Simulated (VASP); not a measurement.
# Ta2Sn3 (C2/m) in VASP: a series of runs

The runs below take Ta2Sn3 through single point, with PBE.

Everything below comes from runs of VASP 6.6.1. Logs are shortened: lines on timing, memory, paths and dates and some standing lists are left out, and cuts for length are marked.

## Step 1: The cell of the first run

It takes space group C2/m (No. 12, monoclinic). The conventional cell has a = 8.306 Å, b = 4.561 Å, c = 5.521 Å, α = 90.00°, β = 92.84°, γ = 90.00°. Within 3.6 Å of Ta (site symmetry m) lie 8 Sn at 2.72 to 3.26 Å and 3 Ta at 2.86 to 3.09 Å. Within 3.6 Å of Sn (site symmetry 2/m) lie 6 Ta at 2.75 to 2.78 Å and 6 Sn at 3.44 to 3.47 Å. Within 3.6 Å of Sn (site symmetry m) lie 5 Ta at 2.72 to 3.26 Å and 6 Sn at 2.86 to 3.47 Å.

## Step 2: Single point, PBE (20.89 Å³/atom)

INCAR

```
ALGO = Normal ; EDIFF = 1E-6
ENCUT = 500 ; GGA = PE
GGA_COMPAT = False ; ISIF = 2
ISMEAR = 0 ; LASPH = True
LCHARG = False ; LREAL = False
LWAVE = False ; NBANDS = 40
NELM = 120 ; PREC = Accurate
SIGMA = 0.1
```

KPOINTS

```
k-points
0
Gamma
  8 8 6
```

POSCAR

```
Ta2Sn3
1.0
    4.1530154984     -2.2806023085      0.0021352241
    4.1530154984      2.2806023085      0.0021352241
   -0.2763077455      0.0000000000      5.5141732383
Ta Sn
2 3
Direct
    0.6757125926      0.6757125926      0.6045842889
    0.3242874074      0.3242874074      0.3954157111
    0.0000000000      0.0000000000      0.5000000000
    0.6590254823      0.6590254823      0.1108632364
    0.3409745177      0.3409745177      0.8891367636
```

Potentials or basis: VASP PAW PBE potentials, release 64 (Ta_pv, Sn_d).

Launch:

```console
> cat potpaw_PBE.64/Ta_pv/POTCAR potpaw_PBE.64/Sn_d/POTCAR > POTCAR
> mpirun -np 1 vasp_std > vasp.out
```

OUTCAR:

```text
EDIFF = 1E-6
   ENCUT = 500
   GGA = PE
   ISIF = 2
   ISMEAR = 0
   LASPH = True
   LREAL = False
   NELM = 120
   PREC = Accurate

 ion  position               nearest neighbor table
   1  0.676  0.676  0.605-   4 2.72   3 2.75   3 2.75   3 2.78   4 2.81   2 2.86   2 2.86   5 3.06
                             5 3.06   2 3.09   5 3.26
   2  0.324  0.324  0.395-   5 2.72   3 2.75   3 2.75   3 2.78   5 2.81   1 2.86   1 2.86   4 3.06
                             4 3.06   1 3.09   4 3.26
   3  0.000  0.000  0.500-   1 2.75   1 2.75   2 2.75   2 2.75   1 2.78   2 2.78   4 3.44   5 3.44
                             4 3.44   5 3.44   4 3.47   5 3.47
   4  0.659  0.659  0.111-   1 2.72   1 2.81   5 2.86   5 3.03   5 3.03   2 3.06   2 3.06   2 3.26
                             3 3.44   3 3.44   3 3.47
   5  0.341  0.341  0.889-   2 2.72   2 2.81   4 2.86   4 3.03   4 3.03   1 3.06   1 3.06   1 3.26
                             3 3.44   3 3.44   3 3.47

  LATTYP: Found a base centered monoclinic cell.
 ALAT       =     8.3060320946
 B/A-ratio  =     0.5491436302
 C/A-ratio  =     0.6647086766
 COS(beta)  =    -0.0495323537

  Lattice vectors:

 A1 = (   4.1530154984,  -2.2806023085,   0.0021352241)
 A2 = (   4.1530154984,   2.2806023085,   0.0021352241)
 A3 = (  -0.2763077455,   0.0000000000,   5.5141732383)

Analysis of symmetry for initial positions (statically):
=====================================================================
 Subroutine PRICEL returns:
 Original cell was already a primitive cell.

 Routine SETGRP: Setting up the symmetry group for a
 base centered monoclinic supercell.

 Subroutine GETGRP returns: Found  4 space group operations
 (whereof  4 operations were pure point group operations)
 out of a pool of  4 trial point group operations.

The static configuration has the point symmetry C_2h.

Analysis of symmetry for dynamics (positions and initial velocities):
=====================================================================
 Subroutine PRICEL returns:
 Original cell was already a primitive cell.

 Routine SETGRP: Setting up the symmetry group for a
 base centered monoclinic supercell.

 Subroutine GETGRP returns: Found  4 space group operations
 (whereof  4 operations were pure point group operations)
 out of a pool of  4 trial point group operations.

The dynamic configuration has the point symmetry C_2h.

 Subroutine INISYM returns: Found  4 space group operations
 (whereof  4 operations are pure point group operations),
 and found     1 'primitive' translations

[... 102 lines left out ...]
   EDIFFG = 0.1E-04   stopping-criterion for IOM
   NSW    =      0    number of steps for IOM
   IBRION =     -1    ionic relax: 0-MD 1-quasi-New 2-CG
   NFREE  =      0    steps in history (QN), initial steepest desc. (CG)
   ISIF   =      2    stress and relaxation
   ISYM   =      2    0-nonsym 1-usesym 2-fastsym
   POTIM  = 0.5000    time-step for ionic-motion
   TEBEG  =    0.0;   TEEND  =   0.0 temperature during run
   PSTRESS=    0.0 pullay stress
   NELECT =      64.0000    total number of electrons
   NUPDOWN=      -1.0000    fix difference up-down
   EMIN   =  10.00;   EMAX   =-10.00  energy-range for DOS
   EFERMI =   0.00;   METHOD = LEGACY
   ISMEAR =     0;   SIGMA  =   0.10  broadening in eV -4-tet -1-fermi 0-gaus
   EFERMI_NEDOS =   21; number of points for ismear=-14 and -15
   IALGO  =     38    algorithm
   IMIX   =      4    mixing-type and parameters
     AMIX     =   0.40;   BMIX     =  1.00
     AMIX_MAG =   1.60;   BMIX_MAG =  1.00
  volume/ion in A,a.u.               =      20.89       140.98
  Fermi-wavevector in a.u.,A,eV,Ry     =   1.390454  2.627577 26.304987  1.933362
  Thomas-Fermi vector in A             =   2.514387
   LORBIT       =      0    0 simple, 1 ext, 2 COOP (PROOUT), +10 PAW based schemes
   GGA     = PE    functional components
   LHFCALC =     F    Hartree Fock is set to
   AEXX    =    0.0000 exact exchange contribution
   IVDW    =     0    specifies the selected vdW correction
   LEPSILON=     F    determine dielectric tensor
   LRPA    =     F    only Hartree local field effects (RPA)
 non-spin polarized calculation
 Gauss-broadening in eV      SIGMA  =   0.10
  energy-cutoff  :      500.00
  volume of cell :      104.46
 maximum number of plane-waves:      2672
   NGX = 17   NGY = 17   NGZ = 21

 number of electron      63.9999986 magnetization

 Free energy of the ion-electron system (eV)
  ---------------------------------------------------
  ext. energy  EPLUGINS =         0.00000000
  ---------------------------------------------------
  free energy    TOTEN  =       -33.87584891 eV

  energy without entropy =      -33.86611706  energy(sigma->0) =      -33.87098298

 E-fermi :   8.9019     XC(G=0): -11.5447

 val. band max:        8.9013142782   @ k =   0.5000   0.2500   0.3333
 cond. band min:       8.9116190087   @ k =   0.5000   0.5000   0.0000
 fundamental gap:      0.0103047306
 Fermi energy:         8.9018729857

 k-point     1 :       0.0000    0.0000    0.0000
  band No.  band energies     occupation
      1     -25.6572      2.00000
      2     -25.6208      2.00000
      3     -25.5633      2.00000
      4     -25.5608      2.00000
      5     -25.2921      2.00000
      6     -25.1979      2.00000
[... 1021 lines left out ...]
     39      12.5443      0.00000
     40      13.0829      0.00000

 [... further k-points ...]

------------------------ aborting loop because EDIFF is reached ----------------------------------------

  FORCE on cell =-STRESS in cart. coord.  units (eV):
  Direction    XX          YY          ZZ          XY          YZ          ZX
  --------------------------------------------------------------------------------------
  -------------------------------------------------------------------------------------
  Total       10.6118956     10.5928700     10.5987922      0.0000000      0.0000000     -0.0053791
  in kB      162.7679337    162.4761137    162.5669494      0.0000000      0.0000000     -0.0825059
  external PRESSURE =     162.6036656 kB  Pullay stress =       0.0000000 kB

 VOLUME and BASIS-vectors are now :
 -----------------------------------------------------------------------------
  energy-cutoff  :      500.00
  volume of cell :      104.46
      direct lattice vectors                 reciprocal lattice vectors
     4.153015498 -2.280602308  0.002135224     0.120391344 -0.219240329  0.006032647
     4.153015498  2.280602308  0.002135224     0.120391344  0.219240329  0.006032647
    -0.276307745  0.000000000  5.514173238    -0.000093237  0.000000000  0.181346177

 POSITION                                       TOTAL-FORCE (eV/Angst)
 -----------------------------------------------------------------------------------
      5.44544      0.00000      3.33667         0.000484      0.000000      0.006450
      2.58428      0.00000      2.18178        -0.000484      0.000000     -0.006450
     -0.13815      0.00000      2.75709         0.000000      0.000000     -0.000000
      5.44325      0.00000      0.61413        -0.000687      0.000000     -0.004342
      2.58647      0.00000      4.90431         0.000687      0.000000      0.004342
 -----------------------------------------------------------------------------------
    total drift:                               -0.000000     -0.000000      0.000000

  FREE ENERGIE OF THE ION-ELECTRON SYSTEM (eV)
  ---------------------------------------------------
  free  energy   TOTEN  =       -33.8758489077 eV

  energy  without entropy=      -33.8661170557  energy(sigma->0) =      -33.87098298
```

OSZICAR:

```text
N       E                     dE             d eps       ncg     rms          rms(c)
DAV:   1     0.708458712975E+03    0.70846E+03   -0.31991E+04  9648   0.240E+03
DAV:   2     0.541922936858E+02   -0.65427E+03   -0.63675E+03  9120   0.641E+02
DAV:   3    -0.307618945504E+02   -0.84954E+02   -0.81278E+02 10512   0.194E+02
DAV:   4    -0.350247841830E+02   -0.42629E+01   -0.41929E+01 11056   0.454E+01
DAV:   5    -0.351733822572E+02   -0.14860E+00   -0.14848E+00 11544   0.844E+00    0.204E+01
DAV:   6    -0.341645716193E+02    0.10088E+01   -0.12367E+00 11104   0.812E+00    0.103E+01
DAV:   7    -0.338763772506E+02    0.28819E+00   -0.10298E+00 10176   0.796E+00    0.892E-01
DAV:   8    -0.338746772173E+02    0.17000E-02   -0.16766E-01 11080   0.410E+00    0.430E-01
DAV:   9    -0.338755438997E+02   -0.86668E-03   -0.16927E-02 12600   0.175E+00    0.222E-01
DAV:  10    -0.338758146158E+02   -0.27072E-03   -0.31228E-03 13312   0.855E-01    0.589E-02
DAV:  11    -0.338758563551E+02   -0.41739E-04   -0.99522E-04 12240   0.495E-01    0.307E-02
DAV:  12    -0.338758446502E+02    0.11705E-04   -0.12323E-04 13640   0.141E-01    0.888E-03
DAV:  13    -0.338758480743E+02   -0.34240E-05   -0.44269E-05 10392   0.711E-02    0.494E-03
DAV:  14    -0.338758490943E+02   -0.10200E-05   -0.28818E-06  8816   0.281E-02    0.199E-03
DAV:  15    -0.338758489077E+02    0.18653E-06   -0.63008E-07  6392   0.198E-02
   1 F= -.33875849E+02 E0= -.33870983E+02  d E =-.973185E-02
```

Run time: 5.4 min. Hardware: 1 thread of Oxide Virtual Turin-like, shared host; peak memory 0.44 GiB.

What came out:

| Property | Result |
| --- | --- |
| Free energy | -33.8758 eV |
| Pressure | 16.3 GPa |
| Largest force | 0.006 eV/Å |
| Band gap on the k mesh | zero (bands 32 and 33 overlap by 0.71 eV) |

Forces on the atoms (eV/Å):
```
Ta   0.000  0.000  0.006
Ta   0.000  0.000 -0.006
Sn   0.000  0.000  0.000
Sn  -0.001  0.000 -0.004
Sn   0.001  0.000  0.004
```

Levels at points of the mesh, in eV from the Fermi level:
```csv
k point,band 28,band 29,band 30,band 31,band 32,band 33,band 34,band 35,band 36,band 37
"(0.00, 0.00, 0.00)",-1.96,-1.85,-1.24,-1.08,-0.07,0.27,0.43,2.14,2.68,3.24
"(0.50, 0.00, 0.00)",-3.00,-1.97,-1.88,-1.37,-1.15,-0.11,0.01,2.04,2.14,2.82
"(0.50, 0.50, 0.00)",-2.88,-1.76,-1.68,-1.38,-1.19,0.01,0.32,1.91,2.34,2.43
"(0.00, 0.00, 0.50)",-2.16,-2.01,-1.72,-1.53,-1.44,0.72,1.55,1.75,2.62,3.03
"(0.50, 0.00, 0.50)",-2.89,-2.56,-1.68,-1.50,-1.25,1.07,1.43,1.68,2.17,2.92
"(0.50, 0.50, 0.50)",-2.50,-2.19,-1.46,-1.38,-1.18,1.23,1.26,1.32,2.52,2.62
```

Caveat: the cell stands under pressure; spin-orbit coupling is left out, which moves the levels of the heavy elements.

## Step 3: Single point, PBE (21.60 Å³/atom)

This run uses another cell than the first one, of 21.60 Å³/atom.

INCAR

```
SYSTEM = Ta2Sn3
PREC = Accurate ; ENCUT = 500
EDIFF = 1E-6 ; ISMEAR = 0
SIGMA = 0.1 ; LREAL = .False.
LASPH = .True. ; NELM = 120
ALGO = Normal ; ISIF = 2
LWAVE = .False. ; LCHARG = .False.
GGA = PE ; NBANDS = 40
GGA_COMPAT = .False.
```

KPOINTS

```
regular mesh
0
Gamma
  8 8 6
  0 0 0
```

POSCAR

```
Ta2Sn3
1.0
    4.1966711986     -2.3108017712      0.0082402307
    4.1966711986      2.3108017712      0.0082402307
   -0.2711343439      0.0000000000      5.5687057818
Ta Sn
2 3
Direct
    0.6751397566      0.6751397566      0.6018664291
    0.3248602434      0.3248602434      0.3981335709
    0.0000000000      0.0000000000      0.5000000000
    0.6599960505      0.6599960505      0.1095125805
    0.3400039495      0.3400039495      0.8904874195
```

Potentials or basis: VASP PAW PBE potentials, release 64 (Ta_pv, Sn_d).

Launch:

```console
> cat potpaw_PBE.64/Ta_pv/POTCAR potpaw_PBE.64/Sn_d/POTCAR > POTCAR
> mpirun -np 1 vasp_std > vasp.out
```

Run time: 7.9 min. Hardware: 1 thread of Oxide Virtual Turin-like, shared host; peak memory 0.45 GiB.

Results (log left out):

- Free energy: -34.1803 eV
- Pressure: 11.1 GPa
- Largest force: 0.006 eV/Å
- Band gap on the k mesh: zero (bands 32 and 33 overlap by 0.74 eV)

Forces on the atoms (eV/Å):
```
Ta   0.000  0.000  0.006
Ta   0.000  0.000 -0.006
Sn   0.000  0.000  0.000
Sn   0.000  0.000 -0.003
Sn   0.000  0.000  0.003
```

Levels at points of the mesh, in eV from the Fermi level:
```
           k point  band 28  band 29  band 30  band 31  band 32  band 33  band 34  band 35  band 36  band 37
(0.00, 0.00, 0.00)    -2.00    -1.82    -1.15    -1.00    -0.12     0.25     0.36     2.03     2.66     3.14
(0.50, 0.00, 0.00)    -2.93    -1.88    -1.84    -1.31    -1.07    -0.06    -0.02     2.00     2.09     2.67
(0.50, 0.50, 0.00)    -2.82    -1.73    -1.62    -1.33    -1.11     0.00     0.34     1.87     2.22     2.37
(0.00, 0.00, 0.50)    -2.07    -1.91    -1.77    -1.53    -1.46     0.65     1.59     1.72     2.56     2.93
(0.50, 0.00, 0.50)    -2.82    -2.50    -1.64    -1.47    -1.20     1.12     1.44     1.69     2.07     2.85
(0.50, 0.50, 0.50)    -2.46    -2.15    -1.43    -1.31    -1.21     1.22     1.29     1.33     2.40     2.56
```

Caveat: the cell stands under pressure; spin-orbit coupling is left out, which moves the levels of the heavy elements.

[end of part 1 of 2]
